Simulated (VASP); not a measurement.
Input of a VASP 6.6.1 run:

Contents of INCAR:

```
SYSTEM = HfS2
PREC = Accurate
ENCUT = 400
EDIFF = 1E-6
ISMEAR = 0
SIGMA = 0.02
LREAL = .FALSE.
LASPH = .TRUE.
NELM = 120
ALGO = Normal
ISIF = 2
LWAVE = .FALSE.
LCHARG = .TRUE.
LDIPOL = .TRUE.
IDIPOL = 3
DIPOL = 0.5 0.5 0.500
GGA = PE
IVDW = 12
LELF = .TRUE.
LVHAR = .TRUE.
LVACPOTAV = .TRUE.
NBANDS = 18
GGA_COMPAT = .FALSE.
NELMDL = -8
```

KPOINTS

```
regular mesh
0
G
  9 9 1
  0 0 0
```

The input POSCAR:

```
HfS2
1.0
    3.4010000000      0.0000000000      0.0000000000
   -1.7005000000      2.9453523983      0.0000000000
    0.0000000000      0.0000000000     32.0000000000
Hf S
1 2
Direct
    0.0000000000      0.0000000000      0.5000000000
    0.3333333333      0.6666666667      0.5454843750
    0.6666666667      0.3333333333      0.4545156250
```

Potentials or basis: VASP PAW PBE potentials, release 64 (Hf_pv, S).

Launch:

```bash
$ cat potpaw_PBE.64/Hf_pv/POTCAR potpaw_PBE.64/S/POTCAR > POTCAR
$ mpirun -np 1 vasp_std > vasp.out
```

(1) Predict the dispersion energy per atom.

(2) What does it give for the largest force?

(3) Predict the band gap on the k mesh.

## Answers

(1) -0.261 eV.

(2) 1.382 eV/Å.

(3) 0.65 eV (least direct gap 1.80 eV).

Caveat: semilocal functionals underestimate gaps, and a narrow one can read as zero; spin-orbit coupling is left out, which moves the levels of the heavy elements.

Time and hardware: the PBE+D3(BJ) single point behind this (3 atoms in its input) needed 3.2 min on one MPI rank of Intel Xeon 8481C. The host was shared with other jobs, which can slow a run.
